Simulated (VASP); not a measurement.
# MgS in VASP: notebook

Runs on MgS. Level: PBE. Tasks: single point.

All numbers are computed with VASP 6.6.1; they aren't measurements. Logs are shortened: lines on timing, memory, paths and dates and some standing lists are left out, and cuts for length are marked.

## 1. The cell of the first run

It takes space group Fm-3m (No. 225, cubic). Conventional cell: a = 5.055 Å, b = 5.055 Å, c = 5.055 Å, α = 90.00°, β = 90.00°, γ = 90.00°. Mg (site symmetry m-3m) has 6 S at 2.53 Å within 3.3 Å. Within 3.3 Å of S (site symmetry m-3m) lie 6 Mg at 2.53 Å.

## 2. Single point, PBE

Input file INCAR:

```
SYSTEM = MgS
PREC = Accurate
ENCUT = 600
EDIFF = 1E-6
ISMEAR = 0
SIGMA = 0.01
LREAL = .False.
LASPH = .True.
NELM = 120
ALGO = Normal
ISIF = 2
LWAVE = .False.
LCHARG = .True.
GGA = PE
LELF = .True.
LVHAR = .True.
NBANDS = 11
GGA_COMPAT = .False.
```

Input file KPOINTS:

```
Automatic mesh
0
Gamma
  2 2 2
  0 0 0
```

Input file POSCAR:

```
MgS
1.0
    0.0000000000      2.5273321600      2.5273321600
    2.5273321600      0.0000000000      2.5273321600
    2.5273321600      2.5273321600      0.0000000000
Mg S
1 1
Direct
    0.0000000000      0.0000000000      0.0000000000
    0.5000000000      0.5000000000      0.5000000000
```

Potentials or basis: VASP PAW PBE potentials, release 64 (Mg, S).

Command:

```
$ cat potpaw_PBE.64/Mg/POTCAR potpaw_PBE.64/S/POTCAR > POTCAR
$ mpirun -np 1 vasp_std > vasp.out
```

OUTCAR:

```text
SYSTEM = MgS
   PREC = Accurate
   ENCUT = 600
   EDIFF = 1E-6
   ISMEAR = 0
   LREAL = .False.
   LASPH = .True.
   NELM = 120
   ISIF = 2
   GGA = PE

 ion  position               nearest neighbor table
   1  0.000  0.000  0.000-   2 2.53   2 2.53   2 2.53   2 2.53   2 2.53   2 2.53
   2  0.500  0.500  0.500-   1 2.53   1 2.53   1 2.53   1 2.53   1 2.53   1 2.53

  LATTYP: Found a face centered cubic cell.
 ALAT       =     5.0546643200

  Lattice vectors:

 A1 = (   0.0000000000,   2.5273321600,   2.5273321600)
 A2 = (   2.5273321600,   0.0000000000,   2.5273321600)
 A3 = (   2.5273321600,   2.5273321600,   0.0000000000)

Analysis of symmetry for initial positions (statically):
=====================================================================
 Subroutine PRICEL returns:
 Original cell was already a primitive cell.

 Routine SETGRP: Setting up the symmetry group for a
 face centered cubic supercell.

 Subroutine GETGRP returns: Found 48 space group operations
 (whereof 48 operations were pure point group operations)
 out of a pool of 48 trial point group operations.

The static configuration has the point symmetry O_h .

Analysis of symmetry for dynamics (positions and initial velocities):
=====================================================================
 Subroutine PRICEL returns:
 Original cell was already a primitive cell.

 Routine SETGRP: Setting up the symmetry group for a
 face centered cubic supercell.

 Subroutine GETGRP returns: Found 48 space group operations
 (whereof 48 operations were pure point group operations)
 out of a pool of 48 trial point group operations.

The dynamic configuration has the point symmetry O_h .

 Subroutine INISYM returns: Found 48 space group operations
 (whereof 48 operations are pure point group operations),
 and found     1 'primitive' translations

----------------------------------------------------------------------------------------

                                     Primitive cell

  volume of cell :      32.2862

  direct lattice vectors                    reciprocal lattice vectors
     0.000000000  2.527332160  2.527332160    -0.197837074  0.197837074  0.197837074
     2.527332160  0.000000000  2.527332160     0.197837074 -0.197837074  0.197837074
     2.527332160  2.527332160  0.000000000     0.197837074  0.197837074 -0.197837074

  length of vectors
     3.574187417  3.574187417  3.574187417     0.342663864  0.342663864  0.342663864

  position of ions in fractional coordinates (direct lattice)
     0.000000000  0.000000000  0.000000000
     0.500000000  0.500000000  0.500000000

  ion indices of the primitive-cell ions
   primitive index   ion index
                 1           1
                 2           2

----------------------------------------------------------------------------------------

 KPOINTS: Automatic mesh

Automatic generation of k-mesh.
 Grid dimensions read from file:
 generate k-points for:    2    2    2

 Generating k-lattice:

  Cartesian coordinates                     Fractional coordinates (reciprocal lattice)
    -0.098918537  0.098918537  0.098918537     0.500000000  0.000000000  0.000000000
     0.098918537 -0.098918537  0.098918537     0.000000000  0.500000000  0.000000000
     0.098918537  0.098918537 -0.098918537     0.000000000  0.000000000  0.500000000

  Length of vectors
     0.171331932  0.171331932  0.171331932

  Shift w.r.t. Gamma in fractional coordinates (k-lattice)
     0.000000000  0.000000000  0.000000000

 Subroutine IBZKPT returns following result:
 ===========================================

 Found      3 irreducible k-points:

 Following reciprocal coordinates:
            Coordinates               Weight
  0.000000  0.000000  0.000000      1.000000
  0.500000  0.000000  0.000000      4.000000
  0.500000  0.500000  0.000000      3.000000
   k-points           NKPTS =      3   k-points in BZ     NKDIM =      3   number of bands    NBANDS=     11
   number of dos      NEDOS =    301   number of ions     NIONS =      2
   total plane-waves  NPLWV =  27000
   dimension x,y,z NGX =    30 NGY =   30 NGZ =   30
   dimension x,y,z NGXF=    60 NGYF=   60 NGZF=   60
   ions per type =               1   1
   NGX,Y,Z   is equivalent  to a cutoff of  13.95, 13.95, 13.95 a.u.
   NGXF,Y,Z  is equivalent  to a cutoff of  27.91, 27.91, 27.91 a.u.
 SYSTEM =  MgS
   PREC   = accura    normal or accurate (medium, high low for compatibility)
   ISTART =      0    job   : 0-new  1-cont  2-samecut
   ICHARG =      2    charge: 1-file 2-atom 10-const
   ISPIN  =      1    spin polarized calculation?
   LNONCOLLINEAR =      F non collinear calculations
   LSORBIT =      F    spin-orbit coupling
   LASPH  =      T    aspherical Exc in radial PAW
   ENCUT  =  600.0 eV  44.10 Ry    6.64 a.u.   7.14  7.14  7.14*2*pi/ulx,y,z
   NELM   =    120;   NELMIN=  2; NELMDL= -5     # of ELM steps
   EDIFF  = 0.1E-05   stopping-criterion for ELM
   LREAL  =      F    real-space projection
   EDIFFG = 0.1E-04   stopping-criterion for IOM
   NSW    =      0    number of steps for IOM
   IBRION =     -1    ionic relax: 0-MD 1-quasi-New 2-CG
   NFREE  =      0    steps in history (QN), initial steepest desc. (CG)
   ISIF   =      2    stress and relaxation
   ISYM   =      2    0-nonsym 1-usesym 2-fastsym
   POTIM  = 0.5000    time-step for ionic-motion
   TEBEG  =    0.0;   TEEND  =   0.0 temperature during run
   PSTRESS=    0.0 pullay stress
   NELECT =       8.0000    total number of electrons
   NUPDOWN=      -1.0000    fix difference up-down
   EMIN   =  10.00;   EMAX   =-10.00  energy-range for DOS
   EFERMI =   0.00;   METHOD = LEGACY
   ISMEAR =     0;   SIGMA  =   0.01  broadening in eV -4-tet -1-fermi 0-gaus
   EFERMI_NEDOS =   21; number of points for ismear=-14 and -15
   IALGO  =     38    algorithm
   IMIX   =      4    mixing-type and parameters
     AMIX     =   0.40;   BMIX     =  1.00
     AMIX_MAG =   1.60;   BMIX_MAG =  1.00
  volume/ion in A,a.u.               =      16.14       108.94
  Fermi-wavevector in a.u.,A,eV,Ry     =   1.028251  1.943113 14.385443  1.057300
  Thomas-Fermi vector in A             =   2.162238
   LORBIT       =      0    0 simple, 1 ext, 2 COOP (PROOUT), +10 PAW based schemes
   GGA     = PE    functional components
   LHFCALC =     F    Hartree Fock is set to
   AEXX    =    0.0000 exact exchange contribution
   IVDW    =     0    specifies the selected vdW correction
   LEPSILON=     F    determine dielectric tensor
   LRPA    =     F    only Hartree local field effects (RPA)
 non-spin polarized calculation
 Gauss-broadening in eV      SIGMA  =   0.01
  energy-cutoff  :      600.00
  volume of cell :       32.29
 maximum number of plane-waves:      1090
 NGX is ok and might be reduce to    30
   NGX = 15   NGY = 15   NGZ = 15

 number of electron       8.0000000 magnetization

 Free energy of the ion-electron system (eV)
  ---------------------------------------------------
  ext. energy  EPLUGINS =         0.00000000
  ---------------------------------------------------
  free energy    TOTEN  =        -6.87932438 eV

  energy without entropy =       -6.87932438  energy(sigma->0) =       -6.87932438

 E-fermi :   5.0004     XC(G=0):  -9.9272

 val. band max:        4.9331009654   @ k =   0.0000   0.0000   0.0000
 cond. band min:       7.5635972425   @ k =   0.5000   0.5000   0.0000
 fundamental gap:      2.6304962771
 Fermi energy:         5.0003515390

 k-point     1 :       0.0000    0.0000    0.0000
  band No.  band energies     occupation
      1      -8.2895      2.00000
      2       4.9331      2.00000
      3       4.9331      2.00000
      4       4.9331      2.00000
      5       9.2507      0.00000
      6      12.5663      0.00000
      7      12.5663      0.00000
      8      12.5663      0.00000
      9      15.1313      0.00000
     10      15.1313      0.00000
     11      17.4496      0.00000

 k-point     2 :       0.5000    0.0000    0.0000
  band No.  band energies     occupation
      1      -6.6801      2.00000
      2      -0.5548      2.00000
      3       4.2128      2.00000
      4       4.2128      2.00000
      5       9.4158      0.00000
      6      11.6405      0.00000
      7      11.6405      0.00000
      8      15.7079      0.00000
      9      17.5333      0.00000
     10      19.5011      0.00000
     11      19.5011      0.00000

 k-point     3 :       0.5000    0.5000    0.0000
  band No.  band energies     occupation
      1      -6.2139      2.00000
      2       0.1176      2.00000
      3       2.9689      2.00000
      4       2.9689      2.00000
      5       7.5636      0.00000
      6       8.7990      0.00000
      7      17.7870      0.00000
      8      17.8179      0.00000
      9      19.0319      0.00000
     10      19.0319      0.00000
     11      21.0318      0.00000

------------------------ aborting loop because EDIFF is reached ----------------------------------------

  FORCE on cell =-STRESS in cart. coord.  units (eV):
  Direction    XX          YY          ZZ          XY          YZ          ZX
  --------------------------------------------------------------------------------------
  -------------------------------------------------------------------------------------
  Total        3.5525343      3.5525343      3.5525343     -0.0000000     -0.0000000      0.0000000
  in kB      176.2917118    176.2917118    176.2917118     -0.0000000     -0.0000000      0.0000000
  external PRESSURE =     176.2917118 kB  Pullay stress =       0.0000000 kB

 VOLUME and BASIS-vectors are now :
 -----------------------------------------------------------------------------
  energy-cutoff  :      600.00
  volume of cell :       32.29
      direct lattice vectors                 reciprocal lattice vectors
     0.000000000  2.527332160  2.527332160    -0.197837074  0.197837074  0.197837074
     2.527332160  0.000000000  2.527332160     0.197837074 -0.197837074  0.197837074
     2.527332160  2.527332160  0.000000000     0.197837074  0.197837074 -0.197837074

 POSITION                                       TOTAL-FORCE (eV/Angst)
 -----------------------------------------------------------------------------------
      0.00000      0.00000      0.00000        -0.000000     -0.000000     -0.000000
      2.52733      2.52733      2.52733         0.000000      0.000000      0.000000
 -----------------------------------------------------------------------------------
    total drift:                               -0.000000     -0.000000      0.000000

  FREE ENERGIE OF THE ION-ELECTRON SYSTEM (eV)
  ---------------------------------------------------
  free  energy   TOTEN  =        -6.8793243817 eV

  energy  without entropy=       -6.8793243817  energy(sigma->0) =       -6.87932438
```

Run time: 5.3 s. Hardware: 1 thread of Intel Xeon Platinum 8259CL at 2.50GHz (Skylake/Cascade Lake), shared host; peak memory 0.16 GiB.

What came out:

```
Free energy            : -6.8793 eV
Pressure               : 17.6 GPa
Band gap on the k mesh : 2.63 eV, indirect (least direct gap 4.32 eV)
```

Caveat: the k points lie up to 1.08 Å⁻¹ apart.

## 3. Single point, PBE

This run uses another cell than the first one, of 18.20 Å³/atom, 1.128 times its volume.

Input file INCAR:

```
SYSTEM = MgS
PREC     = Accurate       ! precision mode
ENCUT    = 600            ! plane-wave cutoff, eV
EDIFF    = 1E-6           ! SCF threshold, eV
ISMEAR   = 0              ! smearing method
SIGMA    = 0.01           ! smearing width, eV
LREAL    = .FALSE.        ! projectors in reciprocal space
LASPH    = .TRUE.         ! aspherical terms in the spheres
NELM     = 120            ! most SCF steps
ALGO     = Normal         ! electronic algorithm
ISIF     = 2              ! what is computed and relaxed
LWAVE    = .FALSE.        ! write WAVECAR
LCHARG   = .TRUE.         ! write CHGCAR
GGA      = PE             ! functional
LELF     = .TRUE.         ! ELF
LVHAR    = .TRUE.       
NBANDS   = 11             ! bands
GGA_COMPAT= .FALSE.
```

Input file KPOINTS:

```
Automatic mesh
0
Gamma
  1 1 1
  0.5 0.5 0.5
```

Input file POSCAR:

```
MgS
1.0
    0.0000000000      2.6306010800      2.6306010800
    2.6306010800      0.0000000000      2.6306010800
    2.6306010800      2.6306010800      0.0000000000
Mg S
1 1
Direct
    0.0000000000      0.0000000000      0.0000000000
    0.5250000000      0.5000000000      0.4850000000
```

Potentials or basis: VASP PAW PBE potentials, release 64 (Mg, S).

Command:

```
$ cat potpaw_PBE.64/Mg/POTCAR potpaw_PBE.64/S/POTCAR > POTCAR
$ mpirun -np 1 vasp_std > vasp.out
```

It took 6 s on 1 thread of Intel Xeon Platinum 8259CL at 2.50GHz (Skylake/Cascade Lake), shared host; peak memory 0.16 GiB.

The run converged. Its results:

* Free energy: -7.4276 eV
* Pressure: 4.2 GPa
* Largest force: 0.135 eV/Å
* Band gap on the k mesh: 4.87 eV, indirect (the least direct gap lies 1.3 meV higher)

Forces in eV/Å, atoms in the order of the input:
```
Mg  -0.064  0.042  0.111
S    0.064 -0.042 -0.111
```

Stress tensor (GPa, compression positive):
```
 4.18  0.00 -0.01
 0.00  4.10  0.01
-0.01  0.01  4.46
```

Levels at points of the mesh, in eV from the valence-band top:
| k point | band 1 | band 2 | band 3 | band 4 | band 5 | band 6 | band 7 | band 8 | band 9 |
| --- | --- | --- | --- | --- | --- | --- | --- | --- | --- |
| (0.50, 0.50, 0.50) | -10.64 | -4.27 | -0.01 | 0.00 | 4.87 | 7.12 | 7.13 | 10.04 | 12.41 |
| (0.50, 0.00, 0.00) | -10.64 | -4.26 | -0.01 | -0.01 | 4.88 | 7.12 | 7.12 | 10.04 | 12.42 |
| (0.00, 0.00, 0.50) | -10.64 | -4.27 | -0.01 | 0.00 | 4.87 | 7.12 | 7.13 | 10.04 | 12.41 |
| (0.00, 0.50, 0.00) | -10.64 | -4.27 | -0.01 | 0.00 | 4.87 | 7.13 | 7.13 | 10.04 | 12.41 |

Caveat: the k points lie up to 2.07 Å⁻¹ apart. Expect the measured gap to be larger: semilocal functionals such as PBE lack the derivative discontinuity.

## 4. Single point, PBE

This run uses another cell than the first one, of 18.20 Å³/atom, 1.128 times its volume.

Input file INCAR:

```
SYSTEM = MgS
PREC = Accurate
ENCUT = 600
EDIFF = 1E-6
ISMEAR = 0
SIGMA = 0.01
LREAL = .False.
LASPH = .True.
NELM = 120
ALGO = Normal
ISIF = 2
LWAVE = .False.
LCHARG = .True.
GGA = PE
LELF = .True.
LVHAR = .True.
NBANDS = 11
GGA_COMPAT = .False.
```

Input file KPOINTS:

```
Automatic mesh
0
Gamma
  2 2 2
  0 0 0
```

POSCAR, as its differences from that of step 3:

```diff
@@ -9,2 +9,2 @@
     0.0000000000      0.0000000000      0.0000000000
-    0.5250000000      0.5000000000      0.4850000000
+    0.5000000000      0.5000000000      0.5000000000
```

Command:

```
$ cat potpaw_PBE.64/Mg/POTCAR potpaw_PBE.64/S/POTCAR > POTCAR
$ mpirun -np 1 vasp_std > vasp.out
```

Wall time 5.4 s (1 thread of Intel Xeon Platinum 8259CL at 2.50GHz (Skylake/Cascade Lake), shared host); peak memory 0.16 GiB.

It converged, with:

```yaml
Free_energy: -7.1523 eV
Pressure: 4.8 GPa
Band_gap_on_the_k_mesh: 2.36 eV, indirect (least direct gap 3.30 eV)
```

Levels at points of the mesh, in eV from the valence-band top:
```csv
k point,band 1,band 2,band 3,band 4,band 5,band 6,band 7,band 8,band 9
"(0.00, 0.00, 0.00)",-12.49,0.00,0.00,0.00,3.30,7.72,7.72,7.72,10.07
"(0.50, 0.00, 0.00)",-11.21,-4.83,-0.57,-0.57,4.30,6.56,6.56,9.50,11.83
"(0.50, 0.50, 0.00)",-10.84,-4.16,-1.68,-1.68,2.36,4.25,11.66,12.51,12.82
```

Caveat: the k points lie up to 1.03 Å⁻¹ apart.

## 5. Single point, PBE

This run uses another cell than the first one, of 18.20 Å³/atom, 1.128 times its volume.

Input file INCAR:

```
PREC = Accurate
ENCUT = 600
EDIFF = 1E-6
ISMEAR = 0
SIGMA = 0.01
LREAL = False
LASPH = True
NELM = 120
ALGO = Normal
ISIF = 2
LWAVE = False
LCHARG = False
GGA = PE
NBANDS = 11
GGA_COMPAT = False
```

Input file KPOINTS:

```
Automatic mesh
0
Gamma
  2 2 2
```

POSCAR is that of step 4.

Command:

```
$ cat potpaw_PBE.64/Mg/POTCAR potpaw_PBE.64/S/POTCAR > POTCAR
$ mpirun -np 1 vasp_std > vasp.out
```

Run time: 4.7 s. Hardware: 1 thread of Intel Xeon Platinum 8259CL at 2.50GHz (Skylake/Cascade Lake), shared host; peak memory 0.16 GiB.

The run converged. Its results:

- Free energy: -7.1523 eV
- Pressure: 4.8 GPa
- Band gap on the k mesh: 2.36 eV, indirect (least direct gap 3.30 eV)

Levels at points of the mesh, in eV from the valence-band top:
```
           k point  band 1  band 2  band 3  band 4  band 5  band 6  band 7  band 8  band 9
(0.00, 0.00, 0.00)  -12.49    0.00    0.00    0.00    3.30    7.72    7.72    7.72   10.07
(0.50, 0.00, 0.00)  -11.21   -4.83   -0.57   -0.57    4.30    6.56    6.56    9.50   11.83
(0.50, 0.50, 0.00)  -10.84   -4.16   -1.68   -1.68    2.36    4.25   11.66   12.51   12.82
```

Caveat: the k points lie up to 1.03 Å⁻¹ apart. A k mesh can miss the band edges.

## 6. The runs side by side

```tsv
cell	k mesh	gap on the mesh (eV)	pressure (GPa)
a = 3.574 Å, angles 60.0°, 2 atoms	2 × 2 × 2	2.63	17.6
a = 3.720 Å, angles 60.0°, 2 atoms	1 × 1 × 1, shifted	4.87	4.2
a = 3.720 Å, angles 60.0°, 2 atoms	2 × 2 × 2	2.36	4.8
```

Alike in all rows: task single point; level PBE; potentials or basis VASP PAW PBE potentials, release 64 (Mg, S); no spin polarisation; cutoff (eV) 600; smearing gaussian 0.01 eV.

Caveats: all runs use coarse meshes.

Absolute energies hang on the potentials; compare differences alone.
